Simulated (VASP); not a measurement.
Wanted: the native input for a VASP 6.6.1 run.

| Item | Value |
| --- | --- |
| Task | single point |
| Functional | r2SCAN |
| Potentials or basis | VASP PAW PBE potentials, release 64 (As) |
| Cutoff | 550 eV |
| k mesh | 15 × 15 × 8 |
| Occupations | fermi-dirac, width 0.08 eV |
| Spin | no spin polarisation |
| Dipole correction | no |
| Further INCAR settings | ALGO = Normal; EDIFF = 1e-06; NBANDS = 12 |

Crystal: As.

```
CELL_PARAMETERS angstrom
2.98259 0.00000 0.00000
-1.49130 2.58300 0.00000
0.00000 0.00000 5.00492
ATOMIC_POSITIONS crystal
As 0.33333 0.66667 0.25000
As 0.66667 0.33333 0.75000
```

This isn't the form of As at room conditions, which is rhombohedral.

One way to write it, as run:

POSCAR

```
As
1.0
    2.9825924270      0.0000000000      0.0000000000
   -1.4912962135      2.5830008109      0.0000000000
    0.0000000000      0.0000000000      5.0049184993
As
2
Direct
    0.3333333333      0.6666666667      0.2500000000
    0.6666666667      0.3333333333      0.7500000000
```

INCAR.step1

```
SYSTEM = As
  PREC = Accurate
  ENCUT = 550
  ISMEAR = -1
  SIGMA = 0.08
  LREAL = .FALSE.
  LASPH = .TRUE.
  NELM = 120
  NBANDS = 12
  GGA = PE
  ALGO = Normal
  EDIFF = 1E-5
  LWAVE = .TRUE.
  LCHARG = .FALSE.
  GGA_COMPAT = .FALSE.
```

INCAR.step2

```
SYSTEM = As
  PREC = Accurate
  ENCUT = 550
  EDIFF = 1E-6
  ISMEAR = -1
  SIGMA = 0.08
  LREAL = .FALSE.
  LASPH = .TRUE.
  NELM = 120
  ALGO = Normal
  ISIF = 2
  LWAVE = .FALSE.
  LCHARG = .TRUE.
  METAGGA = R2SCAN
  LMIXTAU = .TRUE.
  LELF = .TRUE.
  LVHAR = .TRUE.
  NBANDS = 12
  ISTART = 1
  GGA_COMPAT = .FALSE.
```

KPOINTS

```
Automatic mesh
0
G
  15 15 8
  0 0 0
```

Potentials or basis: VASP PAW PBE potentials, release 64 (As).

Command:

```sh
$ cat potpaw_PBE.64/As/POTCAR > POTCAR
$ cp INCAR.step1 INCAR
$ mpirun -np 1 vasp_std > vasp.out
$ cp INCAR.step2 INCAR
$ mpirun -np 1 vasp_std > vasp.out
```

It gave:

The pressure is -1.2 GPa and the band gap on the k mesh is zero (bands 5 and 6 overlap by 9.12 eV).

Caveat: the PAW data sets were made with another functional, which shifts forces and pressure a little.

Run time: 2.8 min on 1 thread of Intel Xeon 8481C, on a shared host, peak memory 0.21 GiB.
